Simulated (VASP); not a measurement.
# Mg (P-3m1) in VASP: notebook

Runs on Mg. Level: PBE. Tasks: single point, relaxation of cell and atoms.

All numbers are computed with VASP 6.6.1; they aren't measurements. Logs are shortened: lines on timing, memory, paths and dates and some standing lists are left out, and cuts for length are marked.

### Step 1. The cell of the first run

The structure is trigonal, space group P-3m1 (No. 164). The conventional cell has a = 3.120 Å, b = 3.120 Å, c = 15.157 Å, α = 90.00°, β = 90.00°, γ = 120.00°. Mg (site symmetry 3m) has 12 Mg at 3.12 to 3.24 Å within 4.1 Å. Mg (site symmetry 3m) has 9 Mg at 3.12 to 3.24 Å within 4.1 Å.

### Step 2. Single point, PBE (atoms taken out, then relaxed in part)

File INCAR:

```
SYSTEM = Mg
ALGO = Normal
EDIFF = 1E-6
ENCUT = 520
GGA = PE
ISIF = 2
ISMEAR = 0
LASPH = .True.
LCHARG = .False.
LREAL = .False.
LWAVE = .False.
NBANDS = 12
NELM = 60
PREC = Accurate
SIGMA = 0.1
```

File KPOINTS:

```
k-points
0
Gamma
  12 12 4
  0 0 0
```

File POSCAR:

```
Mg
1.0
    3.1195496684      0.0000000000      0.0000000000
   -1.5597748342      2.7016092612      0.0000000000
    0.0000000000      0.0000000000     15.1568505987
Mg
4
Direct
    0.3333333333      0.6666666667      0.9121052822
    0.6666666667      0.3333333333      0.7342763270
    0.3333333333      0.6666666667      0.2657236730
    0.6666666667      0.3333333333      0.0878947178
```

Potentials or basis: VASP PAW PBE potentials, release 64 (Mg).

Started as:

```console
$ cat potpaw_PBE.64/Mg/POTCAR > POTCAR
$ mpirun -np 1 vasp_std > vasp.out
```

OUTCAR:

```text
SYSTEM = Mg
   EDIFF = 1E-6
   ENCUT = 520
   GGA = PE
   ISIF = 2
   ISMEAR = 0
   LASPH = .True.
   LREAL = .False.
   NELM = 60
   PREC = Accurate

 ion  position               nearest neighbor table
   1  0.333  0.667  0.912-   4 3.22   4 3.22   4 3.22   2 3.24   2 3.24   2 3.24
   2  0.667  0.333  0.734-   1 3.24   1 3.24   1 3.24
   3  0.333  0.667  0.266-   4 3.24   4 3.24   4 3.24
   4  0.667  0.333  0.088-   1 3.22   1 3.22   1 3.22   3 3.24   3 3.24   3 3.24

  LATTYP: Found a hexagonal cell.
 ALAT       =     3.1195496684
 C/A-ratio  =     4.8586662210

  Lattice vectors:

 A1 = (   3.1195496684,   0.0000000000,   0.0000000000)
 A2 = (  -1.5597748342,   2.7016092612,   0.0000000000)
 A3 = (   0.0000000000,   0.0000000000,  15.1568505987)

Analysis of symmetry for initial positions (statically):
=====================================================================
 Subroutine PRICEL returns:
 Original cell was already a primitive cell.

 Routine SETGRP: Setting up the symmetry group for a
 hexagonal supercell.

 Subroutine GETGRP returns: Found 12 space group operations
 (whereof 12 operations were pure point group operations)
 out of a pool of 24 trial point group operations.

The static configuration has the point symmetry D_3d.

Analysis of symmetry for dynamics (positions and initial velocities):
=====================================================================
 Subroutine PRICEL returns:
 Original cell was already a primitive cell.

 Routine SETGRP: Setting up the symmetry group for a
 hexagonal supercell.

 Subroutine GETGRP returns: Found 12 space group operations
 (whereof 12 operations were pure point group operations)
 out of a pool of 24 trial point group operations.

The dynamic configuration has the point symmetry D_3d.

 Subroutine INISYM returns: Found 12 space group operations
 (whereof 12 operations are pure point group operations),
 and found     1 'primitive' translations

----------------------------------------------------------------------------------------

                                     Primitive cell

  volume of cell :     127.7390

  direct lattice vectors                    reciprocal lattice vectors
     3.119549668  0.000000000  0.000000000     0.320559089  0.185074876  0.000000000
    -1.559774834  2.701609261  0.000000000     0.000000000  0.370149753  0.000000000
     0.000000000  0.000000000 15.156850599     0.000000000  0.000000000  0.065976767

  length of vectors
     3.119549668  3.119549668 15.156850599     0.370149753  0.370149753  0.065976767

  position of ions in fractional coordinates (direct lattice)
     0.333333333  0.666666667  0.912105282
     0.666666667  0.333333333  0.734276327
     0.333333333  0.666666667  0.265723673
     0.666666667  0.333333333  0.087894718

  ion indices of the primitive-cell ions
   primitive index   ion index
                 1           1
                 2           2
                 3           3
                 4           4

----------------------------------------------------------------------------------------

 KPOINTS: k-points

Automatic generation of k-mesh.
 Grid dimensions read from file:
 generate k-points for:   12   12    4

 Generating k-lattice:

  Cartesian coordinates                     Fractional coordinates (reciprocal lattice)
     0.026713257  0.015422906  0.000000000     0.083333333  0.000000000  0.000000000
     0.000000000  0.030845813  0.000000000     0.000000000  0.083333333  0.000000000
     0.000000000  0.000000000  0.016494192     0.000000000  0.000000000  0.250000000

  Length of vectors
     0.030845813  0.030845813  0.016494192

  Shift w.r.t. Gamma in fractional coordinates (k-lattice)
     0.000000000  0.000000000  0.000000000

 Subroutine IBZKPT returns following result:
 ===========================================

 Found     69 irreducible k-points:

 Following reciprocal coordinates:
            Coordinates               Weight
  0.000000  0.000000  0.000000      1.000000
  0.083333  0.000000  0.000000      6.000000
  0.166667  0.000000  0.000000      6.000000
  0.250000 -0.000000  0.000000      6.000000
  0.333333  0.000000  0.000000      6.000000
  0.416667 -0.000000  0.000000      6.000000
[... 16 lines left out ...]
  0.166667  0.000000  0.250000      6.000000
  0.000000  0.166667  0.250000      6.000000
 [... further k-points ...]
   k-points           NKPTS =     69   k-points in BZ     NKDIM =     69   number of bands    NBANDS=     12
   number of dos      NEDOS =    301   number of ions     NIONS =      4
   total plane-waves  NPLWV =  69120
   dimension x,y,z NGX =    24 NGY =   24 NGZ =  120
   dimension x,y,z NGXF=    48 NGYF=   48 NGZF=  240
   ions per type =               4
   NGX,Y,Z   is equivalent  to a cutoff of  12.79, 12.79, 13.16 a.u.
   NGXF,Y,Z  is equivalent  to a cutoff of  25.58, 25.58, 26.32 a.u.
 SYSTEM =  Mg
   PREC   = accura    normal or accurate (medium, high low for compatibility)
   ISTART =      0    job   : 0-new  1-cont  2-samecut
   ICHARG =      2    charge: 1-file 2-atom 10-const
   ISPIN  =      1    spin polarized calculation?
   LNONCOLLINEAR =      F non collinear calculations
   LSORBIT =      F    spin-orbit coupling
   LASPH  =      T    aspherical Exc in radial PAW
   ENCUT  =  520.0 eV  38.22 Ry    6.18 a.u.   5.80  5.80 28.18*2*pi/ulx,y,z
   NELM   =     60;   NELMIN=  2; NELMDL= -5     # of ELM steps
   EDIFF  = 0.1E-05   stopping-criterion for ELM
   LREAL  =      F    real-space projection
   EDIFFG = 0.1E-04   stopping-criterion for IOM
   NSW    =      0    number of steps for IOM
   IBRION =     -1    ionic relax: 0-MD 1-quasi-New 2-CG
   NFREE  =      0    steps in history (QN), initial steepest desc. (CG)
   ISIF   =      2    stress and relaxation
   ISYM   =      2    0-nonsym 1-usesym 2-fastsym
   POTIM  = 0.5000    time-step for ionic-motion
   TEBEG  =    0.0;   TEEND  =   0.0 temperature during run
   PSTRESS=    0.0 pullay stress
   NELECT =       8.0000    total number of electrons
   NUPDOWN=      -1.0000    fix difference up-down
   EMIN   =  10.00;   EMAX   =-10.00  energy-range for DOS
   EFERMI =   0.00;   METHOD = LEGACY
   ISMEAR =     0;   SIGMA  =   0.10  broadening in eV -4-tet -1-fermi 0-gaus
   EFERMI_NEDOS =   21; number of points for ismear=-14 and -15
   IALGO  =     38    algorithm
   IMIX   =      4    mixing-type and parameters
     AMIX     =   0.40;   BMIX     =  1.00
     AMIX_MAG =   1.60;   BMIX_MAG =  1.00
  volume/ion in A,a.u.               =      31.93       215.51
  Fermi-wavevector in a.u.,A,eV,Ry     =   0.650125  1.228559  5.750677  0.422663
  Thomas-Fermi vector in A             =   1.719303
   LORBIT       =      0    0 simple, 1 ext, 2 COOP (PROOUT), +10 PAW based schemes
   GGA     = PE    functional components
   LHFCALC =     F    Hartree Fock is set to
   AEXX    =    0.0000 exact exchange contribution
   IVDW    =     0    specifies the selected vdW correction
   LEPSILON=     F    determine dielectric tensor
   LRPA    =     F    only Hartree local field effects (RPA)
 non-spin polarized calculation
 Gauss-broadening in eV      SIGMA  =   0.10
  energy-cutoff  :      520.00
  volume of cell :      127.74
 maximum number of plane-waves:      3472
   NGX = 11   NGY = 11   NGZ = 57

 number of electron       8.0000000 magnetization

 Free energy of the ion-electron system (eV)
  ---------------------------------------------------
  ext. energy  EPLUGINS =         0.00000000
  ---------------------------------------------------
  free energy    TOTEN  =        -5.44270172 eV

  energy without entropy =       -5.43459997  energy(sigma->0) =       -5.43865084

 E-fermi :   0.9207     XC(G=0):  -6.8732

 val. band max:        0.8992676013   @ k =  -0.2500  -0.4167   0.2500
 cond. band min:       1.0287864614   @ k =   0.3333   0.2500   0.0000
 fundamental gap:      0.1295188601
 Fermi energy:         0.9207198921

 k-point     1 :       0.0000    0.0000    0.0000
  band No.  band energies     occupation
      1      -5.8102      2.00000
      2      -5.0537      2.00000
      3      -3.8581      2.00000
      4      -2.1522      2.00000
      5      -0.4112      2.00000
      6       1.9604      0.00000
      7       3.2215      0.00000
      8       6.5739      0.00000
      9       6.5761      0.00000
     10      11.4032      0.00000
     11      12.0175      0.00000
     12      12.7728      0.00000

 k-point     2 :       0.0833    0.0000    0.0000
  band No.  band energies     occupation
      1      -5.6670      2.00000
      2      -4.9113      2.00000
      3      -3.7167      2.00000
      4      -2.0114      2.00000
      5      -0.2771      2.00000
      6       2.0938      0.00000
      7       3.3579      0.00000
      8       6.6981      0.00000
      9       6.6997      0.00000
     10      10.4165      0.00000
     11      11.1369      0.00000
     12      11.5975      0.00000

 k-point     3 :       0.1667    0.0000    0.0000
  band No.  band energies     occupation
      1      -5.2386      2.00000
      2      -4.4852      2.00000
      3      -3.2940      2.00000
      4      -1.5911      2.00000
      5       0.1250      2.00000
      6       2.4898      0.00000
      7       3.7627      0.00000
      8       7.0137      0.00000
      9       7.0470      0.00000
     10       7.8668      0.00000
     11       8.6157      0.00000
     12       9.5540      0.00000

 k-point     4 :       0.2500   -0.0000    0.0000
  band No.  band energies     occupation
      1      -4.5291      2.00000
      2      -3.7798      2.00000
      3      -2.5947      2.00000
      4      -0.8993      2.00000
      5       0.7951      1.92446
      6       3.1180      0.00000
      7       4.3945      0.00000
      8       5.4119      0.00000
      9       6.0254      0.00000
     10       6.9604      0.00000
     11       7.8207      0.00000
     12       7.9600      0.00000

 k-point     5 :       0.3333    0.0000    0.0000
  band No.  band energies     occupation
      1      -3.5451      2.00000
      2      -2.8022      2.00000
      3      -1.6281      2.00000
      4       0.0396      2.00000
      5       1.7307      0.00000
      6       2.9783      0.00000
      7       3.6958      0.00000
      8       4.2757      0.00000
      9       4.8146      0.00000
     10       5.5637      0.00000
     11       6.4871      0.00000
     12       8.1730      0.00000
[... 228 lines left out ...]
      1      -5.6667      2.00000
      2      -4.9127      2.00000
      3      -3.7120      2.00000
      4      -2.0281      2.00000
      5      -0.2270      2.00000
      6       1.8954      0.00000
      7       3.7480      0.00000
      8       5.6147      0.00000
      9       7.8756      0.00000
     10      10.2042      0.00000
     11      10.7353      0.00000
     12      11.1553      0.00000

 k-point    22 :       0.0000    0.0833    0.2500
  band No.  band energies     occupation
      1      -5.6667      2.00000
      2      -4.9127      2.00000
      3      -3.7120      2.00000
      4      -2.0281      2.00000
      5      -0.2270      2.00000
      6       1.8955      0.00000
      7       3.7478      0.00000
      8       5.6155      0.00000
      9       7.8723      0.00000
     10      10.2441      0.00000
     11      10.6769      0.00000
     12      11.1761      0.00000

 k-point    23 :       0.1667    0.0000    0.2500
  band No.  band energies     occupation
      1      -5.2383      2.00000
      2      -4.4866      2.00000
      3      -3.2894      2.00000
      4      -1.6078      2.00000
      5       0.1745      2.00000
      6       2.2962      0.00000
      7       4.1460      0.00000
      8       5.9812      0.00000
      9       7.7864      0.00000
     10       8.2405      0.00000
     11       8.5884      0.00000
     12       9.5514      0.00000

 k-point    24 :       0.0000    0.1667    0.2500
  band No.  band energies     occupation
      1      -5.2383      2.00000
      2      -4.4866      2.00000
      3      -3.2894      2.00000
      4      -1.6078      2.00000
      5       0.1744      2.00000
      6       2.2966      0.00000
      7       4.1434      0.00000
      8       5.9940      0.00000
      9       7.7693      0.00000
     10       8.1261      0.00000
     11       8.7460      0.00000
     12       9.5640      0.00000

 [... further k-points ...]

------------------------ aborting loop because EDIFF is reached ----------------------------------------

  FORCE on cell =-STRESS in cart. coord.  units (eV):
  Direction    XX          YY          ZZ          XY          YZ          ZX
  --------------------------------------------------------------------------------------
  -------------------------------------------------------------------------------------
  Total       -0.0644778     -0.0644778     -0.0789607     -0.0000000      0.0000000      0.0000000
  in kB       -0.8087186     -0.8087186     -0.9903719     -0.0000000      0.0000000      0.0000000
  external PRESSURE =      -0.8692697 kB  Pullay stress =       0.0000000 kB

 VOLUME and BASIS-vectors are now :
 -----------------------------------------------------------------------------
  energy-cutoff  :      520.00
  volume of cell :      127.74
      direct lattice vectors                 reciprocal lattice vectors
     3.119549668  0.000000000  0.000000000     0.320559089  0.185074876  0.000000000
    -1.559774834  2.701609261  0.000000000     0.000000000  0.370149753  0.000000000
     0.000000000  0.000000000 15.156850599     0.000000000  0.000000000  0.065976767

 POSITION                                       TOTAL-FORCE (eV/Angst)
 -----------------------------------------------------------------------------------
     -0.00000      1.80107     13.82464         0.000000      0.000000      0.000013
      1.55977      0.90054     11.12932        -0.000000      0.000000      0.004795
     -0.00000      1.80107      4.02753         0.000000      0.000000     -0.004795
      1.55977      0.90054      1.33221        -0.000000     -0.000000     -0.000013
 -----------------------------------------------------------------------------------
    total drift:                               -0.000000      0.000000     -0.000000

  FREE ENERGIE OF THE ION-ELECTRON SYSTEM (eV)
  ---------------------------------------------------
  free  energy   TOTEN  =        -5.4427017179 eV

  energy  without entropy=       -5.4345999667  energy(sigma->0) =       -5.43865084
```

It took 2.7 min on 1 thread of Oxide Virtual Turin-like, shared host; peak memory 0.25 GiB.

What came out:

| Quantity | Value |
| --- | --- |
| Free energy | -5.4427 eV |
| Pressure | -0.1 GPa |
| Largest force | 0.005 eV/Å |
| Band gap on the k mesh | zero (bands 4 and 5 overlap by 1.79 eV) |

Forces on the atoms (eV/Å):
```
Mg   0.000  0.000  0.000
Mg   0.000  0.000  0.005
Mg   0.000  0.000 -0.005
Mg   0.000  0.000  0.000
```

Caveat: the cell differs from its parent crystal (atoms taken out, then relaxed in part).

[end of part 1 of 2]

The gap in the log of VASP goes by the Fermi energy; the results here count the filled bands.